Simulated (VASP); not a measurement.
# AlInSb2 (an interface model) (a.n4) in VASP: single point with PBEsol

Aim: the single point of AlInSb2 (an interface model) (a.n4) with PBEsol.

All numbers are computed with VASP 6.6.1; they aren't measurements. Logs are shortened: lines on timing, memory, paths and dates and some standing lists are left out, and cuts for length are marked.

## Step 1: The cell of the first run

The cell holds layers of an interface, 16 atoms: a = 4.354 Å, b = 6.157 Å, c = 18.287 Å, α = 90.00°, β = 90.00°, γ = 90.00°.

## Step 2: Single point, PBEsol

INCAR

```
SYSTEM = AlInSb2
PREC = Accurate ; ENCUT = 400
EDIFF = 1E-6 ; ISMEAR = 0
SIGMA = 0.03 ; LREAL = .False.
LASPH = .True. ; NELM = 120
ALGO = Normal ; ISIF = 2
LWAVE = .False. ; LCHARG = .False.
GGA = PS ; NBANDS = 66
GGA_COMPAT = .False.
```

KPOINTS

```
regular mesh
0
Gamma
  6 4 2
  0 0 0
```

POSCAR

```
AlInSb2
1.0
    4.3539447691      0.0000000000      0.0000000000
    0.0000000000      6.1574077987      0.0000000000
    0.0000000000      0.0000000000     18.2870756684
Al Sb In
4 8 4
Direct
    0.0000000000     -0.0051749296      0.0006974809
    0.5000000000      0.4930414364      0.1203523609
    0.0000000000     -0.0069585636      0.2367806804
    0.5000000000      0.4948250704      0.3564355604
    0.5000000000      0.2390739678      0.0029157988
    0.0000000000      0.7405547935      0.1184838735
    0.5000000000      0.2405547935      0.2386491678
    0.0000000000      0.7390739678      0.3542172425
    0.5000000000      0.2695930614      0.4795010618
    0.0000000000      0.7701143538      0.6135039401
    0.5000000000      0.2701143538      0.7436291012
    0.0000000000      0.7695930614      0.8776319795
    0.0000000000     -0.0050727366      0.4809243824
    0.5000000000      0.4978700532      0.6114977178
    0.0000000000     -0.0021299468      0.7456353235
    0.5000000000      0.4949272634      0.8762086589
```

Potentials or basis: VASP PAW PBE potentials, release 64 (Al, Sb, In_d).

Run with:

```bash
$ cat potpaw_PBE.64/Al/POTCAR potpaw_PBE.64/Sb/POTCAR potpaw_PBE.64/In_d/POTCAR > POTCAR
$ mpirun -np 1 vasp_std > vasp.out
```

OUTCAR:

```text
SYSTEM = AlInSb2
   PREC = Accurate
   ENCUT = 400
   EDIFF = 1E-6
   ISMEAR = 0
   LREAL = .False.
   LASPH = .True.
   NELM = 120
   ISIF = 2
   GGA = PS

 ion  position               nearest neighbor table
   1  0.000  0.995  0.001-  12 2.64   5 2.65   5 2.65   6 2.66
   2  0.500  0.493  0.120-   5 2.66   6 2.66   6 2.66   7 2.66
   3  0.000  0.993  0.237-   8 2.66   7 2.66   7 2.66   6 2.66
   4  0.500  0.495  0.356-   9 2.64   8 2.65   8 2.65   7 2.66
   5  0.500  0.239  0.003-   1 2.65   1 2.65   2 2.66  16 2.80
   6  0.000  0.741  0.118-   2 2.66   2 2.66   1 2.66   3 2.66
[... 8 lines left out ...]
  15  0.000  0.998  0.746-  11 2.75  11 2.75  12 2.79  10 2.79
  16  0.500  0.495  0.876-  12 2.76  12 2.76  11 2.79   5 2.80

  LATTYP: Found a simple orthorhombic cell.
 ALAT       =     4.3539447691
 B/A-ratio  =     1.4142135753
 C/A-ratio  =     4.2001165927

  Lattice vectors:

 A1 = (   4.3539447691,   0.0000000000,   0.0000000000)
 A2 = (   0.0000000000,   6.1574077987,   0.0000000000)
 A3 = (   0.0000000000,   0.0000000000,  18.2870756684)

Analysis of symmetry for initial positions (statically):
=====================================================================
 Subroutine PRICEL returns:
 Original cell was already a primitive cell.

 Routine SETGRP: Setting up the symmetry group for a
 simple orthorhombic supercell.

 Subroutine GETGRP returns: Found  4 space group operations
 (whereof  2 operations were pure point group operations)
 out of a pool of  8 trial point group operations.

The static configuration has the point symmetry C_1h.
 The point group associated with its full space group is C_2v.

Analysis of symmetry for dynamics (positions and initial velocities):
=====================================================================
 Subroutine PRICEL returns:
 Original cell was already a primitive cell.

 Routine SETGRP: Setting up the symmetry group for a
 simple orthorhombic supercell.

 Subroutine GETGRP returns: Found  4 space group operations
 (whereof  2 operations were pure point group operations)
 out of a pool of  8 trial point group operations.

The dynamic configuration has the point symmetry C_1h.
 The point group associated with its full space group is C_2v.

 Subroutine INISYM returns: Found  4 space group operations
 (whereof  2 operations are pure point group operations),
 and found     1 'primitive' translations

----------------------------------------------------------------------------------------

                                     Primitive cell

  volume of cell :     490.2585

  direct lattice vectors                    reciprocal lattice vectors
     4.353944769  0.000000000  0.000000000     0.229676777  0.000000000  0.000000000
     0.000000000  6.157407799  0.000000000     0.000000000  0.162406005  0.000000000
     0.000000000  0.000000000 18.287075668     0.000000000  0.000000000  0.054683429

  length of vectors
     4.353944769  6.157407799 18.287075668     0.229676777  0.162406005  0.054683429

  position of ions in fractional coordinates (direct lattice)
     0.000000000  0.994825070  0.000697481
     0.500000000  0.493041436  0.120352361
     0.000000000  0.993041436  0.236780680
     0.500000000  0.494825070  0.356435560
     0.500000000  0.239073968  0.002915799
     0.000000000  0.740554794  0.118483873
[... 8 lines left out ...]
     0.000000000  0.997870053  0.745635323
     0.500000000  0.494927263  0.876208659

  ion indices of the primitive-cell ions
   primitive index   ion index
                 1           1
                 2           2
                 3           3
                 4           4
                 5           5
                 6           6
[... 8 lines left out ...]
                15          15
                16          16

----------------------------------------------------------------------------------------

 KPOINTS: regular mesh

Automatic generation of k-mesh.
 Grid dimensions read from file:
 generate k-points for:    6    4    2

 Generating k-lattice:

  Cartesian coordinates                     Fractional coordinates (reciprocal lattice)
     0.038279463  0.000000000  0.000000000     0.166666667  0.000000000  0.000000000
     0.000000000  0.040601501  0.000000000     0.000000000  0.250000000  0.000000000
     0.000000000  0.000000000  0.027341714     0.000000000  0.000000000  0.500000000

  Length of vectors
     0.038279463  0.040601501  0.027341714

  Shift w.r.t. Gamma in fractional coordinates (k-lattice)
     0.000000000  0.000000000  0.000000000

 Subroutine IBZKPT returns following result:
 ===========================================

 Found     24 irreducible k-points:

 Following reciprocal coordinates:
            Coordinates               Weight
  0.000000  0.000000  0.000000      1.000000
  0.166667  0.000000  0.000000      2.000000
  0.333333  0.000000  0.000000      2.000000
  0.500000  0.000000  0.000000      1.000000
  0.000000  0.250000  0.000000      2.000000
  0.166667  0.250000  0.000000      4.000000
[... 16 lines left out ...]
  0.333333  0.500000  0.500000      2.000000
  0.500000  0.500000  0.500000      1.000000
   k-points           NKPTS =     24   k-points in BZ     NKDIM =     24   number of bands    NBANDS=     66
   number of dos      NEDOS =    301   number of ions     NIONS =     16
   total plane-waves  NPLWV = 134400
   dimension x,y,z NGX =    28 NGY =   40 NGZ =  120
   dimension x,y,z NGXF=    56 NGYF=   80 NGZF=  240
   ions per type =               4   8   4
   NGX,Y,Z   is equivalent  to a cutoff of  10.69, 10.80, 10.91 a.u.
   NGXF,Y,Z  is equivalent  to a cutoff of  21.38, 21.60, 21.82 a.u.
 SYSTEM =  AlInSb2
   PREC   = accura    normal or accurate (medium, high low for compatibility)
   ISTART =      0    job   : 0-new  1-cont  2-samecut
   ICHARG =      2    charge: 1-file 2-atom 10-const
   ISPIN  =      1    spin polarized calculation?
   LNONCOLLINEAR =      F non collinear calculations
   LSORBIT =      F    spin-orbit coupling
   LASPH  =      T    aspherical Exc in radial PAW
   ENCUT  =  400.0 eV  29.40 Ry    5.42 a.u.   7.10 10.04 29.82*2*pi/ulx,y,z
   NELM   =    120;   NELMIN=  2; NELMDL= -5     # of ELM steps
   EDIFF  = 0.1E-05   stopping-criterion for ELM
   LREAL  =      F    real-space projection
   EDIFFG = 0.1E-04   stopping-criterion for IOM
   NSW    =      0    number of steps for IOM
   IBRION =     -1    ionic relax: 0-MD 1-quasi-New 2-CG
   NFREE  =      0    steps in history (QN), initial steepest desc. (CG)
   ISIF   =      2    stress and relaxation
   ISYM   =      2    0-nonsym 1-usesym 2-fastsym
   POTIM  = 0.5000    time-step for ionic-motion
   TEBEG  =    0.0;   TEEND  =   0.0 temperature during run
   PSTRESS=    0.0 pullay stress
   NELECT =     104.0000    total number of electrons
   NUPDOWN=      -1.0000    fix difference up-down
   EMIN   =  10.00;   EMAX   =-10.00  energy-range for DOS
   EFERMI =   0.00;   METHOD = LEGACY
   ISMEAR =     0;   SIGMA  =   0.03  broadening in eV -4-tet -1-fermi 0-gaus
   EFERMI_NEDOS =   21; number of points for ismear=-14 and -15
   IALGO  =     38    algorithm
   IMIX   =      4    mixing-type and parameters
     AMIX     =   0.40;   BMIX     =  1.00
     AMIX_MAG =   1.60;   BMIX_MAG =  1.00
  volume/ion in A,a.u.               =      30.64       206.78
  Fermi-wavevector in a.u.,A,eV,Ry     =   0.976362  1.845057 12.970202  0.953283
  Thomas-Fermi vector in A             =   2.106975
   LORBIT       =      0    0 simple, 1 ext, 2 COOP (PROOUT), +10 PAW based schemes
   GGA     = PS    functional components
   LHFCALC =     F    Hartree Fock is set to
   AEXX    =    0.0000 exact exchange contribution
   IVDW    =     0    specifies the selected vdW correction
   LEPSILON=     F    determine dielectric tensor
   LRPA    =     F    only Hartree local field effects (RPA)
 non-spin polarized calculation
 Gauss-broadening in eV      SIGMA  =   0.03
  energy-cutoff  :      400.00
  volume of cell :      490.26
 maximum number of plane-waves:      8960
   NGX = 15   NGY = 21   NGZ = 59

 number of electron     103.9999967 magnetization

 Free energy of the ion-electron system (eV)
  ---------------------------------------------------
  ext. energy  EPLUGINS =         0.00000000
  ---------------------------------------------------
  free energy    TOTEN  =       -65.84941720 eV

  energy without entropy =      -65.84941720  energy(sigma->0) =      -65.84941720

 E-fermi :   5.6145     XC(G=0):  -8.9537

 val. band max:        5.4982005562   @ k =   0.0000   0.0000   0.5000
 cond. band min:       5.7324328128   @ k =   0.5000   0.5000   0.0000
 fundamental gap:      0.2342322566
 Fermi energy:         5.6144893089

 k-point     1 :       0.0000    0.0000    0.0000
  band No.  band energies     occupation
      1      -9.4287      2.00000
      2      -9.4001      2.00000
      3      -9.3671      2.00000
      4      -9.3525      2.00000
      5      -9.3451      2.00000
      6      -9.3379      2.00000
[... 56 lines left out ...]
     63       8.1458      0.00000
     64       8.2317      0.00000

 k-point     2 :       0.1667    0.0000    0.0000
  band No.  band energies     occupation
      1      -9.4257      2.00000
      2      -9.4036      2.00000
      3      -9.3797      2.00000
      4      -9.3642      2.00000
      5      -9.3430      2.00000
      6      -9.3384      2.00000
[... 56 lines left out ...]
     63       8.2112      0.00000
     64       8.2880      0.00000

 k-point     3 :       0.3333    0.0000    0.0000
  band No.  band energies     occupation
      1      -9.4239      2.00000
      2      -9.4170      2.00000
      3      -9.4036      2.00000
      4      -9.3911      2.00000
      5      -9.3362      2.00000
      6      -9.3328      2.00000
[... 1396 lines left out ...]
     63       8.7556      0.00000
     64       8.7556      0.00000

 k-point    24 :       0.5000    0.5000    0.5000
  band No.  band energies     occupation
      1      -9.4167      2.00000
      2      -9.4167      2.00000
      3      -9.4092      2.00000
      4      -9.4092      2.00000
      5      -9.3325      2.00000
      6      -9.3325      2.00000
[... 56 lines left out ...]
     63       8.6073      0.00000
     64       8.6073      0.00000
 [bands above 64 left out]

------------------------ aborting loop because EDIFF is reached ----------------------------------------

  FORCE on cell =-STRESS in cart. coord.  units (eV):
  Direction    XX          YY          ZZ          XY          YZ          ZX
  --------------------------------------------------------------------------------------
  -------------------------------------------------------------------------------------
  Total       10.1189070      7.0755480      0.9115149      0.0000000      0.0000000      0.0000000
  in kB       33.0688499     23.1230739      2.9788542      0.0000000      0.0000000      0.0000000
  external PRESSURE =      19.7235926 kB  Pullay stress =       0.0000000 kB

 VOLUME and BASIS-vectors are now :
 -----------------------------------------------------------------------------
  energy-cutoff  :      400.00
  volume of cell :      490.26
      direct lattice vectors                 reciprocal lattice vectors
     4.353944769  0.000000000  0.000000000     0.229676777  0.000000000  0.000000000
     0.000000000  6.157407799  0.000000000     0.000000000  0.162406005  0.000000000
     0.000000000  0.000000000 18.287075668     0.000000000  0.000000000  0.054683429

 POSITION                                       TOTAL-FORCE (eV/Angst)
 -----------------------------------------------------------------------------------
      0.00000      6.12554      0.01275         0.000000      0.003101      0.003303
      2.17697      3.03586      2.20089         0.000000     -0.000029     -0.002702
      0.00000      6.11456      4.33003         0.000000     -0.000029      0.002702
      2.17697      3.04684      6.51816         0.000000      0.003101     -0.003303
      2.17697      1.47208      0.05332         0.000000      0.012237     -0.018537
      0.00000      4.55990      2.16672         0.000000      0.001048     -0.004493
[... 8 lines left out ...]
      0.00000      6.14429     13.63549         0.000000      0.001218     -0.005680
      2.17697      3.04747     16.02329         0.000000     -0.001246      0.000440
 -----------------------------------------------------------------------------------
    total drift:                                0.000000     -0.000609     -0.000050

  FREE ENERGIE OF THE ION-ELECTRON SYSTEM (eV)
  ---------------------------------------------------
  free  energy   TOTEN  =       -65.8494171959 eV

  energy  without entropy=      -65.8494171957  energy(sigma->0) =      -65.84941720
```

Wall time 17 min (1 thread of Intel Xeon 8259CL, shared host); peak memory 0.62 GiB.

Results:

```
Free energy            : -65.8494 eV
Pressure               : 2.0 GPa
Largest force          : 0.029 eV/Å
Band gap on the k mesh : 0.23 eV, indirect (least direct gap 0.30 eV)
```

Forces on the atoms (eV/Å):
```
Al   0.000  0.003  0.003
Al   0.000  0.000 -0.003
Al   0.000  0.000  0.003
Al   0.000  0.003 -0.003
Sb   0.000  0.012 -0.019
Sb   0.000  0.001 -0.004
Sb   0.000  0.001  0.004
Sb   0.000  0.012  0.019
Sb   0.000 -0.014  0.025
Sb   0.000 -0.002 -0.001
Sb   0.000 -0.002  0.001
Sb   0.000 -0.014 -0.025
In   0.000 -0.001  0.000
In   0.000  0.001  0.006
In   0.000  0.001 -0.006
In   0.000 -0.001  0.000
```

Caveat: the PAW data sets were made with another functional, which shifts forces and pressure a little; spin-orbit coupling is left out, which moves the levels of the heavy elements.
